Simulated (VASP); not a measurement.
A run of VASP 6.6.1:

The input INCAR:

```
SYSTEM = Rb3NbS3
ALGO = Normal
EDIFF = 1E-6
ENCUT = 500
GGA = PE
GGA_COMPAT = .FALSE.
ISIF = 2
ISMEAR = 0
LASPH = .TRUE.
LCHARG = .FALSE.
LREAL = .FALSE.
LWAVE = .FALSE.
NBANDS = 38
NELM = 120
PREC = Accurate
SIGMA = 0.15
```

KPOINTS

```
k-points
0
G
  3 3 2
  0 0 0
```

POSCAR

```
Rb3NbS3
1.0
    7.8708243625      0.0000000040      0.0000000000
   -3.9354121847      6.8163338446      0.0000000000
    0.0000000000      0.0000000000      9.1100660225
Rb Nb S
3 1 3
Direct
    0.5000000000      0.0000000000      0.0000000000
    0.0000000000      0.5000000000      0.0000000000
    0.5000000000      0.5000000000      0.0000000000
    0.0000000000      0.0000000000      0.0000000000
    0.0000000000      0.0000000000      0.2475053179
    0.0000000000      0.0000000000      0.7524946821
    0.0000000000      0.0000000000      0.5000000000
```

Potentials or basis: VASP PAW PBE potentials, release 64 (Rb_sv, Nb_sv, S).

Launch:

```bash
$ cat potpaw_PBE.64/Rb_sv/POTCAR potpaw_PBE.64/Nb_sv/POTCAR potpaw_PBE.64/S/POTCAR > POTCAR
$ mpirun -np 1 vasp_std > vasp.out
```

Hardware: 1 thread of Intel Xeon 8481C (shared host).

Task: How long does it take, and how much memory?

Result: Wall time 3.1 min on 1 thread of Intel Xeon 8481C, with other jobs on the host, peak memory 0.6 GiB. Counts: scf iterations 20, k points 6.
